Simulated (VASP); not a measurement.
# Be24Cl in VASP: a series of runs

The runs below take Be24Cl through single point, with LDA.

Everything below comes from runs of VASP 6.6.1. Logs are shortened: lines on timing, memory, paths and dates and some standing lists are left out, and cuts for length are marked.

### Step 1. The cell of the first run

The cell holds a slab with vacuum, 25 atoms: a = 4.452 Å, b = 7.033 Å, c = 19.800 Å, α = 90.00°, β = 90.00°, γ = 90.00°.

### Step 2. Single point, LDA

The input, INCAR:

```
ALGO = Normal
DIPOL = 0.5 0.5 0.321
EDIFF = 1E-7
ENCUT = 520
IDIPOL = 3
ISIF = 2
ISMEAR = 0
LASPH = True
LCHARG = False
LDIPOL = True
LREAL = Auto
LWAVE = False
NBANDS = 46
NELM = 60
PREC = Accurate
SIGMA = 0.1
```

The input, KPOINTS:

```
k-points
0
Gamma
  6 4 1
```

The input, POSCAR:

```
Be24Cl
1.0
    4.4524297778      0.0000000000      0.0000000000
    0.0000000000      7.0331519559      0.0000000000
    0.0000000000      0.0000000000     19.7998741415
Be Cl
24 1
Direct
    0.0000000000      0.3750000000      0.2020214862
    0.0000000000      0.8750000000      0.2020214862
    0.5000000000      0.3750000000      0.2020214862
    0.5000000000      0.8750000000      0.2020214862
    0.2500000000      0.1250000000      0.2344789088
    0.2500000000      0.6250000000      0.2344789088
    0.7500000000      0.1250000000      0.2344789088
    0.7500000000      0.6250000000      0.2344789088
    0.2500000000      0.3750000000      0.2993937541
    0.2500000000      0.8750000000      0.2993937541
    0.7500000000      0.3750000000      0.2993937541
    0.7500000000      0.8750000000      0.2993937541
    0.0000000000      0.1250000000      0.3261495625
    0.0000000000      0.6250000000      0.3261495625
    0.5000000000      0.1250000000      0.3261495625
    0.5000000000      0.6250000000      0.3261495625
    0.0000000000      0.3750000000      0.3969669015
    0.0000000000      0.8750000000      0.3969669015
    0.5000000000      0.3750000000      0.3969669015
    0.5000000000      0.8750000000      0.3969669015
    0.2500000000      0.1250000000      0.4191882273
    0.2500000000      0.6250000000      0.4191882273
    0.7500000000      0.1250000000      0.4191882273
    0.7500000000      0.6250000000      0.4191882273
    0.5000000000      0.3125000000      0.5033911403
```

Potentials or basis: VASP PAW LDA potentials, release 64 (Be, Cl).

The run is started by

```bash
> cat potpaw_LDA.64/Be/POTCAR potpaw_LDA.64/Cl/POTCAR > POTCAR
> mpirun -np 1 vasp_std > vasp.out
```

OUTCAR:

```text
EDIFF = 1E-7
   ENCUT = 520
   ISIF = 2
   ISMEAR = 0
   LASPH = True
   LREAL = Auto
   NELM = 60
   PREC = Accurate

 ion  position               nearest neighbor table
   1  0.000  0.375  0.202-   5 2.18   6 2.18   7 2.18   8 2.18   3 2.23   3 2.23  11 2.23   9 2.23

   2  0.000  0.875  0.202-   5 2.18   6 2.18   7 2.18   8 2.18   4 2.23   4 2.23  12 2.23  10 2.23

   3  0.500  0.375  0.202-   5 2.18   6 2.18   7 2.18   8 2.18   1 2.23   1 2.23  11 2.23   9 2.23

   4  0.500  0.875  0.202-   5 2.18   6 2.18   7 2.18   8 2.18   2 2.23   2 2.23  12 2.23  10 2.23

   5  0.250  0.125  0.234-  13 2.13  15 2.13   3 2.18   4 2.18   1 2.18   2 2.18   9 2.18  10 2.18
                             7 2.23   7 2.23
   6  0.250  0.625  0.234-  14 2.13  16 2.13   3 2.18   4 2.18   1 2.18   2 2.18   9 2.18  10 2.18
                             8 2.23   8 2.23
   7  0.750  0.125  0.234-  13 2.13  15 2.13   3 2.18   4 2.18   1 2.18   2 2.18  11 2.18  12 2.18
                             5 2.23   5 2.23
   8  0.750  0.625  0.234-  14 2.13  16 2.13   3 2.18   4 2.18   1 2.18   2 2.18  11 2.18  12 2.18
                             6 2.23   6 2.23
   9  0.250  0.375  0.299-  13 2.15  14 2.15  15 2.15  16 2.15   5 2.18   6 2.18  11 2.23  11 2.23
                             1 2.23   3 2.23  19 2.23  17 2.23
  10  0.250  0.875  0.299-  13 2.15  14 2.15  15 2.15  16 2.15   5 2.18   6 2.18  12 2.23  12 2.23
                             2 2.23   4 2.23  20 2.23  18 2.23
  11  0.750  0.375  0.299-  13 2.15  14 2.15  15 2.15  16 2.15   7 2.18   8 2.18   9 2.23   9 2.23
                             1 2.23   3 2.23  19 2.23  17 2.23
[... 8 lines left out ...]
  16  0.500  0.625  0.326-   6 2.13   8 2.13   9 2.15  10 2.15  11 2.15  12 2.15  22 2.15  24 2.15
                            14 2.23  14 2.23  20 2.25  19 2.25
  17  0.000  0.375  0.397-  21 2.13  22 2.13  23 2.13  24 2.13  19 2.23  19 2.23   9 2.23  11 2.23
                            13 2.25  14 2.25
  18  0.000  0.875  0.397-  21 2.13  22 2.13  23 2.13  24 2.13  20 2.23  20 2.23  10 2.23  12 2.23
                            13 2.25  14 2.25
  19  0.500  0.375  0.397-  21 2.13  22 2.13  23 2.13  24 2.13  25 2.15  17 2.23  17 2.23  11 2.23
                             9 2.23  16 2.25  15 2.25
  20  0.500  0.875  0.397-  21 2.13  22 2.13  23 2.13  24 2.13  18 2.23  18 2.23  10 2.23  12 2.23
                            15 2.25  16 2.25
  21  0.250  0.125  0.419-  17 2.13  18 2.13  19 2.13  20 2.13  13 2.15  15 2.15  23 2.23  23 2.23
                            25 2.40
  22  0.250  0.625  0.419-  17 2.13  18 2.13  19 2.13  20 2.13  14 2.15  16 2.15  24 2.23  24 2.23

  23  0.750  0.125  0.419-  17 2.13  18 2.13  19 2.13  20 2.13  13 2.15  15 2.15  21 2.23  21 2.23
                            25 2.40
  24  0.750  0.625  0.419-  17 2.13  18 2.13  19 2.13  20 2.13  14 2.15  16 2.15  22 2.23  22 2.23

  25  0.500  0.312  0.503-  19 2.15  21 2.40  23 2.40

  LATTYP: Found a simple orthorhombic cell.
 ALAT       =     4.4524297778
 B/A-ratio  =     1.5796210849
 C/A-ratio  =     4.4469817896

  Lattice vectors:

 A1 = (   4.4524297778,   0.0000000000,   0.0000000000)
 A2 = (   0.0000000000,   7.0331519559,   0.0000000000)
 A3 = (   0.0000000000,   0.0000000000,  19.7998741415)

Analysis of symmetry for initial positions (statically):
=====================================================================
 Subroutine PRICEL returns:
 Original cell was already a primitive cell.

 Routine SETGRP: Setting up the symmetry group for a
 simple orthorhombic supercell.

 Subroutine GETGRP returns: Found  2 space group operations
 (whereof  2 operations were pure point group operations)
 out of a pool of  8 trial point group operations.

The static configuration has the point symmetry C_1h.

Analysis of symmetry for dynamics (positions and initial velocities):
=====================================================================
 Subroutine PRICEL returns:
 Original cell was already a primitive cell.

 Routine SETGRP: Setting up the symmetry group for a
 simple orthorhombic supercell.

 Subroutine GETGRP returns: Found  2 space group operations
 (whereof  2 operations were pure point group operations)
 out of a pool of  8 trial point group operations.

The dynamic configuration has the point symmetry C_1h.

 Subroutine INISYM returns: Found  2 space group operations
 (whereof  2 operations are pure point group operations),
 and found     1 'primitive' translations

----------------------------------------------------------------------------------------

                                     Primitive cell

  volume of cell :     620.0254

  direct lattice vectors                    reciprocal lattice vectors
     4.452429778  0.000000000  0.000000000     0.224596468  0.000000000  0.000000000
     0.000000000  7.033151956  0.000000000     0.000000000  0.142183761  0.000000000
     0.000000000  0.000000000 19.799874141     0.000000000  0.000000000  0.050505372

  length of vectors
     4.452429778  7.033151956 19.799874141     0.224596468  0.142183761  0.050505372

  position of ions in fractional coordinates (direct lattice)
     0.000000000  0.375000000  0.202021486
     0.000000000  0.875000000  0.202021486
     0.500000000  0.375000000  0.202021486
     0.500000000  0.875000000  0.202021486
     0.250000000  0.125000000  0.234478909
     0.250000000  0.625000000  0.234478909
[... 17 lines left out ...]
     0.750000000  0.625000000  0.419188227
     0.500000000  0.312500000  0.503391140

  ion indices of the primitive-cell ions
   primitive index   ion index
                 1           1
                 2           2
                 3           3
                 4           4
                 5           5
                 6           6
[... 17 lines left out ...]
                24          24
                25          25

----------------------------------------------------------------------------------------

 KPOINTS: k-points

Automatic generation of k-mesh.
 Grid dimensions read from file:
 generate k-points for:    6    4    1

 Generating k-lattice:

  Cartesian coordinates                     Fractional coordinates (reciprocal lattice)
     0.037432745  0.000000000  0.000000000     0.166666667  0.000000000  0.000000000
     0.000000000  0.035545940  0.000000000     0.000000000  0.250000000  0.000000000
     0.000000000  0.000000000  0.050505372     0.000000000  0.000000000  1.000000000

  Length of vectors
     0.037432745  0.035545940  0.050505372

  Shift w.r.t. Gamma in fractional coordinates (k-lattice)
     0.000000000  0.000000000  0.000000000

 Subroutine IBZKPT returns following result:
 ===========================================

 Found     12 irreducible k-points:

 Following reciprocal coordinates:
            Coordinates               Weight
  0.000000  0.000000  0.000000      1.000000
  0.166667  0.000000  0.000000      2.000000
  0.333333  0.000000  0.000000      2.000000
  0.500000  0.000000  0.000000      1.000000
  0.000000  0.250000  0.000000      2.000000
  0.166667  0.250000  0.000000      4.000000
  0.333333  0.250000  0.000000      4.000000
  0.500000  0.250000  0.000000      2.000000
  0.000000  0.500000  0.000000      1.000000
  0.166667  0.500000  0.000000      2.000000
  0.333333  0.500000  0.000000      2.000000
  0.500000  0.500000  0.000000      1.000000
   k-points           NKPTS =     12   k-points in BZ     NKDIM =     12   number of bands    NBANDS=     46
   number of dos      NEDOS =    301   number of ions     NIONS =     25
   total plane-waves  NPLWV = 291600
   dimension x,y,z NGX =    36 NGY =   54 NGZ =  150
   dimension x,y,z NGXF=    72 NGYF=  108 NGZF=  300
   ions per type =              24   1
   NGX,Y,Z   is equivalent  to a cutoff of  13.44, 12.76, 12.59 a.u.
   NGXF,Y,Z  is equivalent  to a cutoff of  26.88, 25.53, 25.19 a.u.
 SYSTEM =  unknown system
   PREC   = accura    normal or accurate (medium, high low for compatibility)
   ISTART =      0    job   : 0-new  1-cont  2-samecut
   ICHARG =      2    charge: 1-file 2-atom 10-const
   ISPIN  =      1    spin polarized calculation?
   LNONCOLLINEAR =      F non collinear calculations
   LSORBIT =      F    spin-orbit coupling
   LASPH  =      T    aspherical Exc in radial PAW
   ENCUT  =  520.0 eV  38.22 Ry    6.18 a.u.   8.28 13.08 36.81*2*pi/ulx,y,z
   NELM   =     60;   NELMIN=  2; NELMDL= -5     # of ELM steps
   EDIFF  = 0.1E-06   stopping-criterion for ELM
   LREAL  =      T    real-space projection
   EDIFFG = 0.1E-05   stopping-criterion for IOM
   NSW    =      0    number of steps for IOM
   IBRION =     -1    ionic relax: 0-MD 1-quasi-New 2-CG
   NFREE  =      0    steps in history (QN), initial steepest desc. (CG)
   ISIF   =      2    stress and relaxation
   ISYM   =      2    0-nonsym 1-usesym 2-fastsym
   POTIM  = 0.5000    time-step for ionic-motion
   TEBEG  =    0.0;   TEEND  =   0.0 temperature during run
   PSTRESS=    0.0 pullay stress
   NELECT =      55.0000    total number of electrons
   NUPDOWN=      -1.0000    fix difference up-down
   EMIN   =  10.00;   EMAX   =-10.00  energy-range for DOS
   EFERMI =   0.00;   METHOD = LEGACY
   ISMEAR =     0;   SIGMA  =   0.10  broadening in eV -4-tet -1-fermi 0-gaus
   EFERMI_NEDOS =   21; number of points for ismear=-14 and -15
   IALGO  =     38    algorithm
   IMIX   =      4    mixing-type and parameters
     AMIX     =   0.40;   BMIX     =  1.00
     AMIX_MAG =   1.60;   BMIX_MAG =  1.00
  volume/ion in A,a.u.               =      24.80       167.37
  Fermi-wavevector in a.u.,A,eV,Ry     =   0.730117  1.379721  7.252872  0.533071
  Thomas-Fermi vector in A             =   1.822008
   LORBIT       =      0    0 simple, 1 ext, 2 COOP (PROOUT), +10 PAW based schemes
   GGA     = CA    functional components
   LHFCALC =     F    Hartree Fock is set to
   AEXX    =    0.0000 exact exchange contribution
   IVDW    =     0    specifies the selected vdW correction
   LEPSILON=     F    determine dielectric tensor
   LRPA    =     F    only Hartree local field effects (RPA)
 non-spin polarized calculation
 Gauss-broadening in eV      SIGMA  =   0.10
  energy-cutoff  :      520.00
  volume of cell :      620.03
 maximum number of plane-waves:     16734
 NGX is ok and might be reduce to    36

 dipolmoment           0.000000      0.000000     -0.018176 electrons x Angstroem

 number of electron      54.9999998 magnetization

 dipolmoment           0.000000      0.000000      0.077317 electrons x Angstroem

 Free energy of the ion-electron system (eV)
  ---------------------------------------------------
  ext. energy  EPLUGINS =         0.00000000
  ---------------------------------------------------
  free energy    TOTEN  =       -96.09874876 eV

  energy without entropy =      -96.07353654  energy(sigma->0) =      -96.08614265

 E-fermi :  -1.0637     XC(G=0):  -4.4619

 val. band max:       -1.0660622398   @ k =   0.0000   0.0000   0.0000
 cond. band min:      -1.0195015057   @ k =   0.5000   0.0000   0.0000
 fundamental gap:      0.0465607341
 Fermi energy:        -1.0636593876

 k-point     1 :       0.0000    0.0000    0.0000
  band No.  band energies     occupation
      1     -17.2052      2.00000
      2     -11.5074      2.00000
      3      -9.4907      2.00000
      4      -9.4007      2.00000
      5      -9.3445      2.00000
      6      -7.5850      2.00000
[... 493 lines left out ...]
     38       3.4616      0.00000
     39       3.5108      0.00000
 [bands above 39 left out]

------------------------ aborting loop because EDIFF is reached ----------------------------------------

 vacuum level on the upper side and lower side of the slab       (xc-potential included)         0.169        -0.254

  FORCE on cell =-STRESS in cart. coord.  units (eV):
  Direction    XX          YY          ZZ          XY          YZ          ZX
  --------------------------------------------------------------------------------------
  -------------------------------------------------------------------------------------
  Total        3.1330714     -4.2759957     -0.7412682      0.0000000     -2.5732553      0.0000000
  in kB        8.0960161    -11.0493907     -1.9154747      0.0000000     -6.6494227      0.0000000
  external PRESSURE =      -1.6229498 kB  Pullay stress =       0.0000000 kB

 VOLUME and BASIS-vectors are now :
 -----------------------------------------------------------------------------
  energy-cutoff  :      520.00
  volume of cell :      620.03
      direct lattice vectors                 reciprocal lattice vectors
     4.452429778  0.000000000  0.000000000     0.224596468  0.000000000  0.000000000
     0.000000000  7.033151956  0.000000000     0.000000000  0.142183761  0.000000000
     0.000000000  0.000000000 19.799874141     0.000000000  0.000000000  0.050505372

 POSITION                                       TOTAL-FORCE (eV/Angst)
 -----------------------------------------------------------------------------------
      0.00000      2.63743      4.00000         0.000000     -0.027408      0.502290
      0.00000      6.15401      4.00000         0.000000     -0.001075      0.585797
      2.22621      2.63743      4.00000         0.000000      0.018015      0.561217
      2.22621      6.15401      4.00000         0.000000     -0.138163      0.465578
      1.11311      0.87914      4.64265        -0.008831      0.055156     -0.666911
      1.11311      4.39572      4.64265        -0.007341      0.035655     -0.683607
[... 17 lines left out ...]
      3.33932      4.39572      8.29987         0.331511      0.197283     -0.154890
      2.22621      2.19786      9.96708         0.000000     -1.135463      0.019753
 -----------------------------------------------------------------------------------
    total drift:                                0.000000      0.004592     -0.002879

  FREE ENERGIE OF THE ION-ELECTRON SYSTEM (eV)
  ---------------------------------------------------
  free  energy   TOTEN  =       -96.0987487557 eV

  energy  without entropy=      -96.0735365384  energy(sigma->0) =      -96.08614265

 vacuum level on the upper side and lower side of the slab         3.902         3.471
```

Wall time 17 min (1 thread of Intel Xeon Platinum 8488C (Sapphire Rapids), shared host); peak memory 0.58 GiB.

What came out:

| Property | Result |
| --- | --- |
| Free energy | -96.0987 eV |
| Largest force | 1.136 eV/Å |
| Band gap on the k mesh | zero (an odd number of electrons rules out a gap without spin polarisation) |

Forces in eV/Å, atoms in the order of the input:
```
Be   0.000 -0.027  0.502
Be   0.000 -0.001  0.586
Be   0.000  0.018  0.561
Be   0.000 -0.138  0.466
Be  -0.009  0.055 -0.667
Be  -0.007  0.036 -0.684
Be   0.009  0.055 -0.667
Be   0.007  0.036 -0.684
Be  -0.190  0.056  0.121
Be  -0.066 -0.040  0.115
Be   0.190  0.056  0.121
Be   0.066 -0.040  0.115
Be   0.000  0.058  0.010
Be   0.000  0.034 -0.144
Be   0.000  0.012  0.386
Be   0.000  0.075  0.177
Be   0.000  0.445 -0.938
Be   0.000 -0.080  0.011
Be   0.000  0.258  0.251
Be   0.000 -0.070 -0.162
Be   0.062 -0.028  0.406
Be  -0.332  0.197 -0.155
Be  -0.062 -0.028  0.406
Be   0.332  0.197 -0.155
Cl   0.000 -1.135  0.020
```

[end of part 1 of 2]

The gap in the log of VASP goes by the Fermi energy; the results here count the filled bands.